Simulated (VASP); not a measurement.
Set up this calculation in VASP 6.6.1, as the native input.

* Task: single point
* Functional: PBE
* Potentials or basis: VASP PAW PBE potentials, release 64 (Te, Pb_d)
* Cutoff: 500 eV
* k mesh: 8 × 8 × 8
* Occupations: gaussian, width 0.01 eV
* Spin: no spin polarisation
* Dipole correction: no
* Further INCAR settings: ALGO = Normal; EDIFF = 1e-06; NBANDS = 17

The structure of TePb lies in POSCAR:

```
TePb
1.0
    0.0000000000      3.2845317373      3.2845317373
    3.2845317373      0.0000000000      3.2845317373
    3.2845317373      3.2845317373      0.0000000000
Te Pb
1 1
Direct
    0.5000000000      0.5000000000      0.5000000000
    0.0000000000      0.0000000000      0.0000000000
```

One way to write it, as run:

INCAR

```
SYSTEM = TePb
PREC = Accurate
ENCUT = 500
EDIFF = 1E-6
ISMEAR = 0
SIGMA = 0.01
LREAL = .FALSE.
LASPH = .TRUE.
NELM = 120
ALGO = Normal
ISIF = 2
LWAVE = .FALSE.
LCHARG = .TRUE.
GGA = PE
LELF = .TRUE.
LVHAR = .TRUE.
NBANDS = 17
GGA_COMPAT = .FALSE.
```

KPOINTS

```
Automatic mesh
0
G
  8 8 8
  0 0 0
```

Potentials or basis: VASP PAW PBE potentials, release 64 (Te, Pb_d).

Run with:

```bash
$ cat potpaw_PBE.64/Te/POTCAR potpaw_PBE.64/Pb_d/POTCAR > POTCAR
$ mpirun -np 1 vasp_std > vasp.out
```

It gave:

| Item | Value |
| --- | --- |
| Pressure | 0.0 GPa |
| Band gap on the k mesh | 0.83 eV |

Caveat: spin-orbit coupling is left out, which moves the levels of the heavy elements.

Wall time 38 s on 1 thread of Intel Xeon 8481C (shared host), peak memory 0.22 GiB.
